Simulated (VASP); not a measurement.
Here is a VASP 6.6.1 calculation.

Contents of INCAR:

```
ALGO = Normal
EDIFF = 1E-6
ENCUT = 520
GGA = PE
ISIF = 2
ISMEAR = 0
ISPIN = 2
LASPH = T
LCHARG = T
LELF = T
LMAXMIX = 6
LORBIT = 11
LREAL = F
LVHAR = T
LWAVE = F
MAGMOM = 2 0
NBANDS = 20
NELM = 150
PREC = Accurate
SIGMA = 0.05
```

Contents of KPOINTS:

```
k-points
0
Gamma
  6 6 6
```

The input POSCAR:

```
PaS
1.0
    0.0000000000      3.1272486003      3.1272486003
    3.1272486003      0.0000000000      3.1272486003
    3.1272486003      3.1272486003      0.0000000000
Pa S
1 1
Direct
    0.0000000000      0.0000000000      0.0000000000
    0.2500000000      0.2500000000      0.2500000000
```

Potentials or basis: VASP PAW PBE potentials, release 64 (Pa, S).

The run is started by

```sh
$ cat potpaw_PBE.64/Pa/POTCAR potpaw_PBE.64/S/POTCAR > POTCAR
$ mpirun -np 1 vasp_std > vasp.out
```

(1) Predict the pressure.

(2) What does it give for the site moments?

(3) Predict the net moment.

## Answers

(1) -3.5 GPa.

(2) Pa +1.64; S -0.03 μB.

(3) 2.46 μB per cell.

Caveat: the cell stands under tension.

Cost: the PBE single point behind this (2 atoms in its input) took 2.8 min of wall time on one MPI rank of Intel Xeon Platinum 8488C (Sapphire Rapids). The host was shared with other jobs, which can slow a run.
